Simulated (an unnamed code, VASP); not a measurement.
# One calculation of ScAl2P3, two programs

```xyz
6
Lattice="3.6799 0.0000 0.0000 0.0000 3.6799 0.0000 0.0000 0.0000 8.4323" Properties=species:S:1:pos:R:3 pbc="T T T"
Sc    0.0000    0.0000    7.1635
Al    0.0000    0.0000    2.3542
Al    1.8400    1.8400    5.1930
P     0.0000    0.0000    4.6271
P     0.0000    1.8400    0.7132
P     1.8400    0.0000    0.7132
```

Alike in both runs: task relaxation of cell and atoms; functional PBE; k mesh 6 × 6 × 2; occupations gaussian, width 0.1 eV; no spin polarisation.

|  | VASP | unnamed code |
| --- | --- | --- |
| version | VASP 6.6.1 | unnamed code |
| potentials or method | VASP PAW PBE potentials, release 64 (Sc_sv, Al, P) | scalar-relativistic, plane waves, PAW |
| plane-wave cutoff (eV) | 600 | 420 |
| valence electrons in the cell | 32 | 32 |

```csv
,VASP,unnamed code,unnamed code less VASP
"gap on the k mesh at the Fermi level, each at its own relaxed structure (eV)",none,none,-
relaxed volume (Å³/atom),18.91,18.88,-0.030
relaxed length of the cell vector where the two differ most in proportion (Å),3.678,3.675,-0.0028
```

A gap of «none» marks a metal or a gap that the smearing closes.

The k mesh is coarse, so the values compare programs but aren't converged.

Cost of the runs:

- unnamed code: 55 s of wall time on 1 thread of an Intel Xeon at 2.5 GHz (Skylake/Cascade Lake), started by `dft run input.yaml --threads 1 --pin off --max-ram 2560MiB --backend cpu --events-out ev --progress --plain --runs-dir out`.

Each run was timed once on a host shared with other jobs, which can slow it. The unnamed code's time covers its whole relaxation, of 6 steps. The unnamed code was a development build. These times show the scale of the cost.
